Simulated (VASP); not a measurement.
# CrSbC3 (P4mm) in VASP: relaxation of cell and atoms with PBE

Aim: the relaxation of cell and atoms of CrSbC3 with PBE.

Program: VASP 6.6.1. These are calculated values, not measurements. Logs are shortened: lines on timing, memory, paths and dates and some standing lists are left out, and cuts for length are marked.

### Step 1. The cell of the first run

The structure is tetragonal, space group P4mm (No. 99). The conventional cell has a = 3.754 Å, b = 3.754 Å, c = 3.801 Å, α = 90.00°, β = 90.00°, γ = 90.00°. Cr (site symmetry 4mm) has 6 C at 1.75 to 2.05 Å within 2.3 Å. Sb (site symmetry 4mm) has 12 C at 2.63 to 2.71 Å and 8 Cr at 3.23 to 3.30 Å within 3.5 Å. C (site symmetry 4mm) has 2 Cr at 1.75 to 2.05 Å within 2.3 Å. C (site symmetry 2mm) has 2 Cr at 1.88 Å within 2.5 Å.

### Step 2. Relaxation of cell and atoms, PBE

INCAR

```
PREC = Accurate
ENCUT = 700
EDIFF = 1E-7
ISMEAR = 0
SIGMA = 0.1
LREAL = False
LASPH = True
NELM = 120
ALGO = Normal
ISIF = 3
LWAVE = False
LCHARG = False
GGA = PE
IBRION = 2
NSW = 90
EDIFFG = -0.04
GGA_COMPAT = False
NELMIN = 4
```

KPOINTS

```
Automatic mesh
0
Gamma
  4 4 4
```

POSCAR

```
CrSbC3
1.0
    3.7535285551      0.0000000000      0.0000000000
    0.0000000000      3.7535285551      0.0000000000
    0.0000000000      0.0000000000      3.8005652538
Cr Sb C
1 1 3
Direct
    0.5000000000      0.5000000000      0.5150000000
    0.0000000000      0.0000000000      0.0000000000
    0.5000000000      0.5000000000      0.9750000000
    0.0000000000      0.5000000000      0.4850000000
    0.5000000000      0.0000000000      0.4850000000
```

Potentials or basis: VASP PAW PBE potentials, release 64 (Cr_sv, Sb_d_GW, C).

Started as:

```console
$ cat potpaw_PBE.64/Cr_sv/POTCAR potpaw_PBE.64/Sb_d_GW/POTCAR potpaw_PBE.64/C/POTCAR > POTCAR
$ mpirun -np 1 vasp_std > vasp.out
```

OUTCAR:

```text
PREC = Accurate
   ENCUT = 700
   EDIFF = 1E-7
   ISMEAR = 0
   LREAL = False
   LASPH = True
   NELM = 120
   ISIF = 3
   GGA = PE
   IBRION = 2
   NSW = 90
   EDIFFG = -0.04
   NELMIN = 4

 ion  position               nearest neighbor table
   1  0.500  0.500  0.515-   3 1.75   4 1.88   5 1.88   5 1.88   4 1.88   3 2.05
   2  0.000  0.000  0.000-   4 2.63   5 2.63   4 2.63   5 2.63   3 2.66   3 2.66   3 2.66   3 2.66
                             4 2.71   5 2.71   5 2.71   4 2.71
   3  0.500  0.500  0.975-   1 1.75   1 2.05   2 2.66   2 2.66   2 2.66   2 2.66
   4  0.000  0.500  0.485-   1 1.88   1 1.88   2 2.63   2 2.63   2 2.71   2 2.71
   5  0.500  0.000  0.485-   1 1.88   1 1.88   2 2.63   2 2.63   2 2.71   2 2.71

  LATTYP: Found a simple tetragonal cell.
 ALAT       =     3.7535285551
 C/A-ratio  =     1.0125313283

  Lattice vectors:

 A1 = (   3.7535285551,   0.0000000000,   0.0000000000)
 A2 = (   0.0000000000,   3.7535285551,   0.0000000000)
 A3 = (   0.0000000000,   0.0000000000,   3.8005652538)

Analysis of symmetry for initial positions (statically):
=====================================================================
 Subroutine PRICEL returns:
 Original cell was already a primitive cell.

 Routine SETGRP: Setting up the symmetry group for a
 simple tetragonal supercell.

 Subroutine GETGRP returns: Found  8 space group operations
 (whereof  8 operations were pure point group operations)
 out of a pool of 16 trial point group operations.

The static configuration has the point symmetry C_4v.

Analysis of symmetry for dynamics (positions and initial velocities):
=====================================================================
 Subroutine PRICEL returns:
 Original cell was already a primitive cell.

 Routine SETGRP: Setting up the symmetry group for a
 simple tetragonal supercell.

 Subroutine GETGRP returns: Found  8 space group operations
 (whereof  8 operations were pure point group operations)
 out of a pool of 16 trial point group operations.

The dynamic configuration has the point symmetry C_4v.

 Subroutine INISYM returns: Found  8 space group operations
 (whereof  8 operations are pure point group operations),
 and found     1 'primitive' translations

----------------------------------------------------------------------------------------

                                     Primitive cell

  volume of cell :      53.5461

  direct lattice vectors                    reciprocal lattice vectors
     3.753528555  0.000000000  0.000000000     0.266415983  0.000000000  0.000000000
     0.000000000  3.753528555  0.000000000     0.000000000  0.266415983  0.000000000
     0.000000000  0.000000000  3.800565254     0.000000000  0.000000000  0.263118756

  length of vectors
     3.753528555  3.753528555  3.800565254     0.266415983  0.266415983  0.263118756

  position of ions in fractional coordinates (direct lattice)
     0.500000000  0.500000000  0.515000000
     0.000000000  0.000000000  0.000000000
     0.500000000  0.500000000  0.975000000
     0.000000000  0.500000000  0.485000000
     0.500000000  0.000000000  0.485000000

  ion indices of the primitive-cell ions
   primitive index   ion index
                 1           1
                 2           2
                 3           3
                 4           4
                 5           5

----------------------------------------------------------------------------------------

 KPOINTS: Automatic mesh

Automatic generation of k-mesh.
 Grid dimensions read from file:
 generate k-points for:    4    4    4

 Generating k-lattice:

  Cartesian coordinates                     Fractional coordinates (reciprocal lattice)
     0.066603996  0.000000000  0.000000000     0.250000000  0.000000000  0.000000000
     0.000000000  0.066603996  0.000000000     0.000000000  0.250000000  0.000000000
     0.000000000  0.000000000  0.065779689     0.000000000  0.000000000  0.250000000

  Length of vectors
     0.066603996  0.066603996  0.065779689

  Shift w.r.t. Gamma in fractional coordinates (k-lattice)
     0.000000000  0.000000000  0.000000000

 Subroutine IBZKPT returns following result:
 ===========================================

 Found     18 irreducible k-points:

 Following reciprocal coordinates:
            Coordinates               Weight
  0.000000  0.000000  0.000000      1.000000
  0.250000  0.000000  0.000000      4.000000
  0.500000  0.000000  0.000000      2.000000
  0.250000  0.250000  0.000000      4.000000
  0.500000  0.250000  0.000000      4.000000
  0.500000  0.500000  0.000000      1.000000
[... 10 lines left out ...]
  0.500000  0.250000  0.500000      4.000000
  0.500000  0.500000  0.500000      1.000000
   k-points           NKPTS =     18   k-points in BZ     NKDIM =     18   number of bands    NBANDS=     24
   number of dos      NEDOS =    301   number of ions     NIONS =      5
   total plane-waves  NPLWV =  36864
   dimension x,y,z NGX =    32 NGY =   32 NGZ =   36
   dimension x,y,z NGXF=    64 NGYF=   64 NGZF=   72
   ions per type =               1   1   3
   NGX,Y,Z   is equivalent  to a cutoff of  14.17, 14.17, 15.75 a.u.
   NGXF,Y,Z  is equivalent  to a cutoff of  28.35, 28.35, 31.49 a.u.
 SYSTEM =  unknown system
   PREC   = accura    normal or accurate (medium, high low for compatibility)
   ISTART =      0    job   : 0-new  1-cont  2-samecut
   ICHARG =      2    charge: 1-file 2-atom 10-const
   ISPIN  =      1    spin polarized calculation?
   LNONCOLLINEAR =      F non collinear calculations
   LSORBIT =      F    spin-orbit coupling
   LASPH  =      T    aspherical Exc in radial PAW
   ENCUT  =  700.0 eV  51.45 Ry    7.17 a.u.   8.10  8.10  8.20*2*pi/ulx,y,z
   NELM   =    120;   NELMIN=  4; NELMDL= -5     # of ELM steps
   EDIFF  = 0.1E-06   stopping-criterion for ELM
   LREAL  =      F    real-space projection
   EDIFFG = -.4E-01   stopping-criterion for IOM
   NSW    =     90    number of steps for IOM
   IBRION =      2    ionic relax: 0-MD 1-quasi-New 2-CG
   NFREE  =      1    steps in history (QN), initial steepest desc. (CG)
   ISIF   =      3    stress and relaxation
   ISYM   =      2    0-nonsym 1-usesym 2-fastsym
   POTIM  = 0.5000    time-step for ionic-motion
   TEBEG  =    0.0;   TEEND  =   0.0 temperature during run
   PSTRESS=    0.0 pullay stress
   NELECT =      41.0000    total number of electrons
   NUPDOWN=      -1.0000    fix difference up-down
   EMIN   =  10.00;   EMAX   =-10.00  energy-range for DOS
   EFERMI =   0.00;   METHOD = LEGACY
   ISMEAR =     0;   SIGMA  =   0.10  broadening in eV -4-tet -1-fermi 0-gaus
   EFERMI_NEDOS =   21; number of points for ismear=-14 and -15
   IALGO  =     38    algorithm
   IMIX   =      4    mixing-type and parameters
     AMIX     =   0.40;   BMIX     =  1.00
     AMIX_MAG =   1.60;   BMIX_MAG =  1.00
  volume/ion in A,a.u.               =      10.71        72.27
  Fermi-wavevector in a.u.,A,eV,Ry     =   1.497707  2.830256 30.519592  2.243127
  Thomas-Fermi vector in A             =   2.609560
   LORBIT       =      0    0 simple, 1 ext, 2 COOP (PROOUT), +10 PAW based schemes
   GGA     = PE    functional components
   LHFCALC =     F    Hartree Fock is set to
   AEXX    =    0.0000 exact exchange contribution
   IVDW    =     0    specifies the selected vdW correction
   LEPSILON=     F    determine dielectric tensor
   LRPA    =     F    only Hartree local field effects (RPA)
 conjugate gradient relaxation of ions
 non-spin polarized calculation
 Gauss-broadening in eV      SIGMA  =   0.10
  energy-cutoff  :      700.00
  volume of cell :       53.55
 maximum number of plane-waves:      2284
   NGX = 17   NGY = 17   NGZ = 17

--------------------------------------- Ionic step        1  -------------------------------------------

 number of electron      41.0000005 magnetization

 Free energy of the ion-electron system (eV)
  ---------------------------------------------------
  ext. energy  EPLUGINS =         0.00000000
  ---------------------------------------------------
  free energy    TOTEN  =       -32.02170212 eV

  energy without entropy =      -32.00453453  energy(sigma->0) =      -32.01311833

------------------------ aborting loop because EDIFF is reached ----------------------------------------

  FORCE on cell =-STRESS in cart. coord.  units (eV):
  Direction    XX          YY          ZZ          XY          YZ          ZX
  --------------------------------------------------------------------------------------
  -------------------------------------------------------------------------------------
  Total        8.0991520      8.0991520      9.1050854      0.0000000     -0.0000000      0.0000000
  in kB      242.3385422    242.3385422    272.4375492      0.0000000     -0.0000000      0.0000000
  external PRESSURE =     252.3715445 kB  Pullay stress =       0.0000000 kB
[... 297 lines left out ...]
  energy  without entropy=      -32.5219558508  energy(sigma->0) =      -32.53127971

--------------------------------------- Ionic step        9  -------------------------------------------

 number of electron      40.9999986 magnetization

 Free energy of the ion-electron system (eV)
  ---------------------------------------------------
  ext. energy  EPLUGINS =         0.00000000
  ---------------------------------------------------
  free energy    TOTEN  =       -32.54125594 eV

  energy without entropy =      -32.52175517  energy(sigma->0) =      -32.53150556

 E-fermi :   8.1585     XC(G=0): -11.9442

 val. band max:        8.1404641448   @ k =   0.2500   0.2500   0.2500
 cond. band min:       8.1939505692   @ k =   0.2500   0.2500   0.2500
 fundamental gap:      0.0534864244
 Fermi energy:         8.1584605855

 k-point     1 :       0.0000    0.0000    0.0000
  band No.  band energies     occupation
      1     -63.9340      2.00000
      2     -35.3045      2.00000
      3     -35.2912      2.00000
      4     -35.2912      2.00000
      5     -21.9010      2.00000
      6     -21.8918      2.00000
[... 507 lines left out ...]
  FREE ENERGIE OF THE ION-ELECTRON SYSTEM (eV)
  ---------------------------------------------------
  free  energy   TOTEN  =       -32.5412559437 eV

  energy  without entropy=      -32.5217551685  energy(sigma->0) =      -32.53150556

 reached required accuracy - stopping structural energy minimisation
```

Run time: 5.1 min. Hardware: 1 thread of Intel Xeon Platinum 8488C (Sapphire Rapids), shared host; peak memory 0.23 GiB.

What came out:

| Property | Result |
| --- | --- |
| Free energy | -32.5413 eV |
| Relaxed volume | 11.95 Å³/atom |
| Relaxed cell | a = 3.888 Å, b = 3.888 Å, c = 3.953 Å, α = 90.00°, β = 90.00°, γ = 90.00° |
| Space group after relaxing (to 0.1 Å) | P4mm (No. 99) |
| Energy gained by relaxing | 103.9 meV/atom |
| Ionic steps | 9 |
| Pressure after relaxing | -0.1 GPa |
| Largest force after relaxing | 0.023 eV/Å |
| Band gap on the k mesh | zero (an odd number of electrons rules out a gap without spin polarisation) |

Forces in eV/Å, atoms in the order of the input:
```
Cr   0.000  0.000  0.023
Sb   0.000  0.000  0.005
C    0.000  0.000 -0.003
C    0.000  0.000 -0.013
C    0.000  0.000 -0.013
```

Stress tensor (GPa, compression positive):
```
-0.36  0.00  0.00
 0.00 -0.36  0.00
 0.00  0.00  0.32
```

Step by step:
| step | energy change (eV) | largest force (eV/Å) | pressure (GPa) | volume (Å³) |
| --- | --- | --- | --- | --- |
| 1 | 0.0000 | 2.1507 | 25.24 | 53.55 |
| 2 | -0.0175 | 0.6296 | -16.53 | 67.71 |
| 3 | -0.5092 | 0.1496 | -0.55 | 59.94 |
| 4 | -0.5095 | 0.1396 | -0.11 | 59.80 |
| 5 | -0.5094 | 0.1306 | 0.27 | 59.67 |
| 6 | -0.5112 | 0.1416 | 0.23 | 59.68 |
| 7 | -0.5162 | 0.1340 | 0.10 | 59.72 |
| 8 | -0.5189 | 0.1048 | -0.30 | 59.78 |
| 9 | -0.5196 | 0.0230 | -0.13 | 59.76 |

Final structure:
```xyz
5
Lattice="3.8880 0.0000 0.0000 0.0000 3.8880 0.0000 0.0000 0.0000 3.9532" Properties=species:S:1:pos:R:3 pbc="T T T"
Cr    1.9440    1.9440    2.0552
Sb    0.0000    0.0000    0.0109
C     1.9440    1.9440    3.9177
C     0.0000    1.9440    1.8705
C     1.9440    0.0000    1.8705
```

Levels at points of the mesh, in eV from the Fermi level:
```tsv
k point	band 17	band 18	band 19	band 20	band 21	band 22	band 23	band 24
(0.00, 0.00, 0.00)	-1.31	-1.31	-0.78	-0.32	0.12	0.12	0.54	1.28
(0.50, 0.00, 0.00)	-2.94	-2.88	-1.47	-1.14	0.62	0.92	1.09	1.21
(0.50, 0.50, 0.00)	-3.28	-2.71	-2.71	-2.67	-1.20	0.21	2.27	2.27
(0.00, 0.00, 0.50)	-2.75	-2.75	-1.45	-0.74	0.71	0.71	0.95	1.37
(0.50, 0.00, 0.50)	-3.17	-2.81	-2.55	-2.27	-1.10	0.37	2.02	2.26
(0.50, 0.50, 0.50)	-5.61	-4.04	-3.99	0.69	0.69	0.77	2.07	2.07
```

Caveat: the k points lie up to 0.40 Å⁻¹ apart in the final cell, too coarse for converged energies and pressures of a metal; spin-orbit coupling is left out, which moves the levels of the heavy elements; an odd number of electrons without spin polarisation forces a metal; a magnetic or distorted state may lie lower; the run has no spin polarisation.

The gap in the log of VASP goes by the Fermi energy; the results here count the filled bands.